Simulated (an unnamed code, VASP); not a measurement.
**One calculation of SnS2, two programs**

```
CELL_PARAMETERS angstrom
3.44500 0.00000 0.00000
-1.72250 2.98346 0.00000
0.00000 0.00000 31.91554
ATOMIC_POSITIONS crystal
S 0.00000 0.00000 0.45231
S 0.66667 0.33333 0.54772
Sn 0.33333 0.66667 0.50001
```

Alike in both runs: task single point; functional PBE; dispersion D3(BJ); k mesh 9 × 9 × 1; occupations gaussian, width 0.02 eV; no spin polarisation.

```csv
,VASP,unnamed code
version,VASP 6.6.1,unnamed code
potentials or method,"VASP PAW PBE potentials, release 64 (S, Sn_d), cutoff 400 eV","scalar-relativistic, plane waves, PAW"
valence electrons in the cell,26,26
```

VASP gave:

| Property | Result |
| --- | --- |
| gap on the k mesh at the Fermi level (eV) | 1.54 |
| least direct gap on the mesh (eV) | 1.99 |
| rms of the force components (eV/Å) | 0.229 |

Problem. What did the unnamed code give for the same quantities?

Solution. gap on the k mesh at the Fermi level (eV): 1.53; least direct gap on the mesh (eV): 1.99; rms of the force components (eV/Å): 0.234.

The unnamed code's warnings: structure snapped to symmetry.

Time and hardware:

- unnamed code: 3.9 s of wall time on 1 thread of an Intel Xeon Platinum 8488C (Sapphire Rapids), started by `dft run input.yaml --threads 1 --pin off --max-ram 3072MiB --backend cpu --events-out ev --progress --plain --runs-dir out`.

Each time is that of a single run on a host shared with other jobs, which can slow it. A run may also have computed things that aren't shown. The unnamed code was a development build.
